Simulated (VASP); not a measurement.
# PtS2 in VASP: notebook

Runs on PtS2. Level: PBE. Tasks: single point.

All numbers are computed with VASP 6.6.1; they aren't measurements. Logs are shortened: lines on timing, memory, paths and dates and some standing lists are left out, and cuts for length are marked.

### Step 1. The cell of the first run

The cell holds a slab with vacuum, 3 atoms: a = 3.644 Å, b = 3.644 Å, c = 29.685 Å, α = 90.00°, β = 90.00°, γ = 120.00°.

### Step 2. Single point, PBE (strain +3.0%)

The input, INCAR:

```
SYSTEM = PtS2
PREC = Accurate ; ENCUT = 520
EDIFF = 1E-7 ; ISMEAR = -1
SIGMA = 0.02 ; LREAL = .False.
LASPH = .True. ; NELM = 100
ALGO = Normal ; ISIF = 2
LWAVE = .False. ; LCHARG = .True.
LDIPOL = .True. ; IDIPOL = 3
DIPOL = 0.5 0.5 0.303 ; GGA = PE
LELF = .True. ; LVHAR = .True.
LVACPOTAV = .True. ; NBANDS = 18
```

The input, KPOINTS:

```
Automatic mesh
0
Gamma
  12 12 1
  0 0 0
```

The input, POSCAR:

```
PtS2
1.0
    3.6441433234      0.0000000000      0.0000000000
   -1.8220716617      3.1559206931      0.0000000000
    0.0000000000      0.0000000000     29.6849614792
Pt S
1 2
Direct
    0.0000000000      0.0000000000      0.3031838194
    0.3333333333      0.6666666667      0.3430563852
    0.6666666667      0.3333333333      0.2633112536
```

Potentials or basis: VASP PAW PBE potentials, release 64 (Pt, S).

Command:

```bash
cat potpaw_PBE.64/Pt/POTCAR potpaw_PBE.64/S/POTCAR > POTCAR
mpirun -np 1 vasp_std > vasp.out
```

OUTCAR:

```text
SYSTEM = PtS2
   PREC = Accurate
   ENCUT = 520
   EDIFF = 1E-7
   ISMEAR = -1
   LREAL = .False.
   LASPH = .True.
   NELM = 100
   ISIF = 2
   GGA = PE

 ion  position               nearest neighbor table
   1  0.000  0.000  0.303-   3 2.41   2 2.41   3 2.41   2 2.41   3 2.41   2 2.41
   2  0.333  0.667  0.343-   1 2.41   1 2.41   1 2.41
   3  0.667  0.333  0.263-   1 2.41   1 2.41   1 2.41

  LATTYP: Found a hexagonal cell.
 ALAT       =     3.6441433234
 C/A-ratio  =     8.1459368759

  Lattice vectors:

 A1 = (   3.6441433234,   0.0000000000,   0.0000000000)
 A2 = (  -1.8220716617,   3.1559206931,   0.0000000000)
 A3 = (   0.0000000000,   0.0000000000,  29.6849614792)

Analysis of symmetry for initial positions (statically):
=====================================================================
 Subroutine PRICEL returns:
 Original cell was already a primitive cell.

 Routine SETGRP: Setting up the symmetry group for a
 hexagonal supercell.

 Subroutine GETGRP returns: Found 12 space group operations
 (whereof  6 operations were pure point group operations)
 out of a pool of 24 trial point group operations.

The static configuration has the point symmetry C_3v.
 The point group associated with its full space group is D_3d.

Analysis of symmetry for dynamics (positions and initial velocities):
=====================================================================
 Subroutine PRICEL returns:
 Original cell was already a primitive cell.

 Routine SETGRP: Setting up the symmetry group for a
 hexagonal supercell.

 Subroutine GETGRP returns: Found 12 space group operations
 (whereof  6 operations were pure point group operations)
 out of a pool of 24 trial point group operations.

The dynamic configuration has the point symmetry C_3v.
 The point group associated with its full space group is D_3d.

 Subroutine INISYM returns: Found 12 space group operations
 (whereof  6 operations are pure point group operations),
 and found     1 'primitive' translations

----------------------------------------------------------------------------------------

                                     Primitive cell

  volume of cell :     341.3957

  direct lattice vectors                    reciprocal lattice vectors
     3.644143323  0.000000000  0.000000000     0.274412917  0.158432372  0.000000000
    -1.822071662  3.155920693  0.000000000     0.000000000  0.316864743  0.000000000
     0.000000000  0.000000000 29.684961479     0.000000000  0.000000000  0.033687091

  length of vectors
     3.644143323  3.644143323 29.684961479     0.316864743  0.316864743  0.033687091

  position of ions in fractional coordinates (direct lattice)
     0.000000000  0.000000000  0.303183819
     0.333333333  0.666666667  0.343056385
     0.666666667  0.333333333  0.263311254

  ion indices of the primitive-cell ions
   primitive index   ion index
                 1           1
                 2           2
                 3           3

----------------------------------------------------------------------------------------

 KPOINTS: Automatic mesh

Automatic generation of k-mesh.
 Grid dimensions read from file:
 generate k-points for:   12   12    1

 Generating k-lattice:

  Cartesian coordinates                     Fractional coordinates (reciprocal lattice)
     0.022867743  0.013202698  0.000000000     0.083333333  0.000000000  0.000000000
     0.000000000  0.026405395  0.000000000     0.000000000  0.083333333  0.000000000
     0.000000000  0.000000000  0.033687091     0.000000000  0.000000000  1.000000000

  Length of vectors
     0.026405395  0.026405395  0.033687091

  Shift w.r.t. Gamma in fractional coordinates (k-lattice)
     0.000000000  0.000000000  0.000000000

 Subroutine IBZKPT returns following result:
 ===========================================

 Found     19 irreducible k-points:

 Following reciprocal coordinates:
            Coordinates               Weight
  0.000000  0.000000  0.000000      1.000000
  0.083333 -0.000000  0.000000      6.000000
  0.166667 -0.000000  0.000000      6.000000
  0.250000 -0.000000  0.000000      6.000000
  0.333333 -0.000000  0.000000      6.000000
  0.416667 -0.000000  0.000000      6.000000
[... 11 lines left out ...]
  0.333333  0.250000  0.000000     12.000000
  0.333333  0.333333  0.000000      2.000000
   k-points           NKPTS =     19   k-points in BZ     NKDIM =     19   number of bands    NBANDS=     18
   number of dos      NEDOS =    301   number of ions     NIONS =      3
   total plane-waves  NPLWV = 175616
   dimension x,y,z NGX =    28 NGY =   28 NGZ =  224
   dimension x,y,z NGXF=    56 NGYF=   56 NGZF=  448
   ions per type =               1   2
   NGX,Y,Z   is equivalent  to a cutoff of  12.77, 12.77, 12.54 a.u.
   NGXF,Y,Z  is equivalent  to a cutoff of  25.55, 25.55, 25.09 a.u.
 SYSTEM =  PtS2
   PREC   = accura    normal or accurate (medium, high low for compatibility)
   ISTART =      0    job   : 0-new  1-cont  2-samecut
   ICHARG =      2    charge: 1-file 2-atom 10-const
   ISPIN  =      1    spin polarized calculation?
   LNONCOLLINEAR =      F non collinear calculations
   LSORBIT =      F    spin-orbit coupling
   LASPH  =      T    aspherical Exc in radial PAW
   ENCUT  =  520.0 eV  38.22 Ry    6.18 a.u.   6.78  6.78 55.19*2*pi/ulx,y,z
   NELM   =    100;   NELMIN=  2; NELMDL= -5     # of ELM steps
   EDIFF  = 0.1E-06   stopping-criterion for ELM
   LREAL  =      F    real-space projection
   EDIFFG = 0.1E-05   stopping-criterion for IOM
   NSW    =      0    number of steps for IOM
   IBRION =     -1    ionic relax: 0-MD 1-quasi-New 2-CG
   NFREE  =      0    steps in history (QN), initial steepest desc. (CG)
   ISIF   =      2    stress and relaxation
   ISYM   =      2    0-nonsym 1-usesym 2-fastsym
   POTIM  = 0.5000    time-step for ionic-motion
   TEBEG  =    0.0;   TEEND  =   0.0 temperature during run
   PSTRESS=    0.0 pullay stress
   NELECT =      22.0000    total number of electrons
   NUPDOWN=      -1.0000    fix difference up-down
   EMIN   =  10.00;   EMAX   =-10.00  energy-range for DOS
   EFERMI =   0.00;   METHOD = LEGACY
   ISMEAR =    -1;   SIGMA  =   0.02  broadening in eV -4-tet -1-fermi 0-gaus
   EFERMI_NEDOS =   21; number of points for ismear=-14 and -15
   IALGO  =     38    algorithm
   IMIX   =      4    mixing-type and parameters
     AMIX     =   0.40;   BMIX     =  1.00
     AMIX_MAG =   1.60;   BMIX_MAG =  1.00
  volume/ion in A,a.u.               =     113.80       767.95
  Fermi-wavevector in a.u.,A,eV,Ry     =   0.656341  1.240305  5.861170  0.430784
  Thomas-Fermi vector in A             =   1.727503
   LORBIT       =      0    0 simple, 1 ext, 2 COOP (PROOUT), +10 PAW based schemes
   GGA     = PE    functional components
   LHFCALC =     F    Hartree Fock is set to
   AEXX    =    0.0000 exact exchange contribution
   IVDW    =     0    specifies the selected vdW correction
   LEPSILON=     F    determine dielectric tensor
   LRPA    =     F    only Hartree local field effects (RPA)
 non-spin polarized calculation
  energy-cutoff  :      520.00
  volume of cell :      341.40
 maximum number of plane-waves:      9230
 NGX is ok and might be reduce to    28
   NGX = 13   NGY = 13   NGZ =111

 dipolmoment           0.000000      0.000000      0.000001 electrons x Angstroem

 number of electron      22.0000004 magnetization

 dipolmoment           0.000000      0.000000     -0.000001 electrons x Angstroem

 Free energy of the ion-electron system (eV)
  ---------------------------------------------------
  ext. energy  EPLUGINS =         0.00000000
  ---------------------------------------------------
  free energy    TOTEN  =       -15.42773810 eV

  energy without entropy =      -15.42773810  energy(sigma->0) =      -15.42773810

 E-fermi :  -3.8510     XC(G=0):  -2.1374

 val. band max:       -4.3415669504   @ k =   0.1667   0.1667   0.0000
 cond. band min:      -2.7052697925   @ k =   0.2500  -0.0000   0.0000
 fundamental gap:      1.6362971579
 Fermi energy:        -3.8509803292

 k-point     1 :       0.0000    0.0000    0.0000
  band No.  band energies     occupation
      1     -18.2873      2.00000
      2     -15.9930      2.00000
      3      -9.9395      2.00000
      4      -9.9395      2.00000
      5      -9.3177      2.00000
      6      -7.1830      2.00000
[... 10 lines left out ...]
     17       1.9831      0.00000
     18       2.3832      0.00000

 k-point     2 :       0.0833   -0.0000    0.0000
  band No.  band energies     occupation
      1     -18.2066      2.00000
      2     -16.0204      2.00000
      3      -9.9119      2.00000
      4      -9.8846      2.00000
      5      -9.2490      2.00000
      6      -7.3111      2.00000
[... 10 lines left out ...]
     17       2.0945      0.00000
     18       2.4897      0.00000

 k-point     3 :       0.1667   -0.0000    0.0000
  band No.  band energies     occupation
      1     -17.9745      2.00000
      2     -16.0951      2.00000
      3      -9.8235      2.00000
      4      -9.7340      2.00000
      5      -9.0633      2.00000
      6      -7.7224      2.00000
[... 10 lines left out ...]
     17       2.4292      0.00000
     18       2.7516      0.00000

 k-point     4 :       0.2500   -0.0000    0.0000
  band No.  band energies     occupation
      1     -17.6232      2.00000
      2     -16.1977      2.00000
      3      -9.7032      2.00000
      4      -9.5341      2.00000
      5      -8.9112      2.00000
      6      -8.2071      2.00000
[... 10 lines left out ...]
     17       2.9580      0.00000
     18       3.2744      0.00000

 k-point     5 :       0.3333   -0.0000    0.0000
  band No.  band energies     occupation
      1     -17.2165      2.00000
      2     -16.3032      2.00000
      3      -9.8746      2.00000
      4      -9.3620      2.00000
      5      -8.9328      2.00000
      6      -8.1038      2.00000
[... 10 lines left out ...]
     17       3.5078      0.00000
     18       3.7220      0.00000

 k-point     6 :       0.4167   -0.0000    0.0000
  band No.  band energies     occupation
      1     -16.8599      2.00000
      2     -16.3918      2.00000
      3     -10.3507      2.00000
      4      -9.2723      2.00000
      5      -8.5855      2.00000
      6      -7.9007      2.00000
[... 10 lines left out ...]
     17       4.0088      0.00000
     18       4.6380      0.00000

 k-point     7 :       0.5000   -0.0000    0.0000
  band No.  band energies     occupation
      1     -16.7001      2.00000
      2     -16.4398      2.00000
      3     -10.5635      2.00000
      4      -9.2496      2.00000
      5      -8.2058      2.00000
      6      -8.0264      2.00000
[... 10 lines left out ...]
     17       4.6050      0.00000
     18       5.1015      0.00000

 k-point     8 :       0.0833    0.0833    0.0000
  band No.  band energies     occupation
      1     -18.0501      2.00000
      2     -16.0714      2.00000
      3      -9.8509      2.00000
      4      -9.7839      2.00000
      5      -9.1215      2.00000
      6      -7.4899      2.00000
[... 10 lines left out ...]
     17       2.5630      0.00000
     18       2.7151      0.00000
[... 124 lines left out ...]
     17       4.0079      0.00000
     18       4.1350      0.00000

 k-point    15 :       0.3333    0.1667    0.0000
  band No.  band energies     occupation
      1     -16.7373      2.00000
      2     -16.4112      2.00000
      3     -10.1079      2.00000
      4      -9.3434      2.00000
      5      -8.6415      2.00000
      6      -7.8616      2.00000
[... 10 lines left out ...]
     17       4.4034      0.00000
     18       4.9338      0.00000

 k-point    16 :       0.4167    0.1667    0.0000
  band No.  band energies     occupation
      1     -16.5920      2.00000
      2     -16.4548      2.00000
      3     -10.2887      2.00000
      4      -9.3352      2.00000
      5      -8.4337      2.00000
      6      -7.8854      2.00000
[... 10 lines left out ...]
     17       4.6421      0.00000
     18       4.7240      0.00000

 k-point    17 :       0.2500    0.2500    0.0000
  band No.  band energies     occupation
      1     -16.7483      2.00000
      2     -16.4031      2.00000
      3      -9.8408      2.00000
      4      -9.3444      2.00000
      5      -8.9558      2.00000
      6      -7.9753      2.00000
[... 10 lines left out ...]
     17       4.8343      0.00000
     18       4.9053      0.00000

 k-point    18 :       0.3333    0.2500    0.0000
  band No.  band energies     occupation
      1     -16.5412      2.00000
      2     -16.4501      2.00000
      3      -9.9595      2.00000
      4      -9.3655      2.00000
      5      -8.9903      2.00000
      6      -7.8119      2.00000
[... 10 lines left out ...]
     17       4.7763      0.00000
     18       5.2363      0.00000

 k-point    19 :       0.3333    0.3333    0.0000
  band No.  band energies     occupation
      1     -16.4651      2.00000
      2     -16.4651      2.00000
      3      -9.7212      2.00000
      4      -9.3767      2.00000
      5      -9.3767      2.00000
      6      -7.7432      2.00000
[... 10 lines left out ...]
     17       4.7775      0.00000
     18       4.8501      0.00000

------------------------ aborting loop because EDIFF is reached ----------------------------------------

 vacuum level on the upper side and lower side of the slab       (xc-potential included)        -0.084        -0.086

  FORCE on cell =-STRESS in cart. coord.  units (eV):
  Direction    XX          YY          ZZ          XY          YZ          ZX
  --------------------------------------------------------------------------------------
  -------------------------------------------------------------------------------------
  Total       -1.4540398     -1.4540398      0.0832531     -0.0000000      0.0000000      0.0000000
  in kB       -6.8238402     -6.8238402      0.3907088     -0.0000000      0.0000000      0.0000000
  external PRESSURE =      -4.4189905 kB  Pullay stress =       0.0000000 kB

 VOLUME and BASIS-vectors are now :
 -----------------------------------------------------------------------------
  energy-cutoff  :      520.00
  volume of cell :      341.40
      direct lattice vectors                 reciprocal lattice vectors
     3.644143323  0.000000000  0.000000000     0.274412917  0.158432372  0.000000000
    -1.822071662  3.155920693  0.000000000     0.000000000  0.316864743  0.000000000
     0.000000000  0.000000000 29.684961479     0.000000000  0.000000000  0.033687091

 POSITION                                       TOTAL-FORCE (eV/Angst)
 -----------------------------------------------------------------------------------
      0.00000      0.00000      9.00000         0.000000     -0.000000     -0.000000
     -0.00000      2.10395     10.18362        -0.000000      0.000000      0.047081
      1.82207      1.05197      7.81638         0.000000     -0.000000     -0.047081
 -----------------------------------------------------------------------------------
    total drift:                                0.000000     -0.000000     -0.000033

  FREE ENERGIE OF THE ION-ELECTRON SYSTEM (eV)
  ---------------------------------------------------
  free  energy   TOTEN  =       -15.4277380957 eV

  energy  without entropy=      -15.4277380957  energy(sigma->0) =      -15.42773810

 vacuum level on the upper side and lower side of the slab         1.964         1.964
```

Wall time 2.1 min (1 thread of AMD EPYC 9R45 (Zen 5), shared host); peak memory 0.45 GiB.

What came out:

```yaml
Free_energy: -15.4277 eV
Largest_force: 0.047 eV/Å
Band_gap_on_the_k_mesh: 1.64 eV, indirect (least direct gap 1.74 eV)
Ionisation_potential_of_the_upper_face: 6.31 eV
```

Forces on the atoms (eV/Å):
```
Pt   0.000  0.000  0.000
S    0.000  0.000  0.047
S    0.000  0.000 -0.047
```

Levels at points of the mesh, in eV from the valence-band top:
```csv
k point,band 7,band 8,band 9,band 10,band 11,band 12,band 13,band 14,band 15,band 16
"(0.00, 0.00, 0.00)",-2.84,-0.72,-0.61,-0.44,-0.44,3.07,3.07,5.28,5.74,6.13
"(0.50, 0.00, 0.00)",-2.28,-2.22,-2.21,-1.69,-1.27,2.56,2.88,5.50,6.79,8.45
```

Caveat: the cell differs from its parent crystal (strain +3.0%); spin-orbit coupling is left out, which moves the levels of the heavy elements.

[end of part 1 of 2]
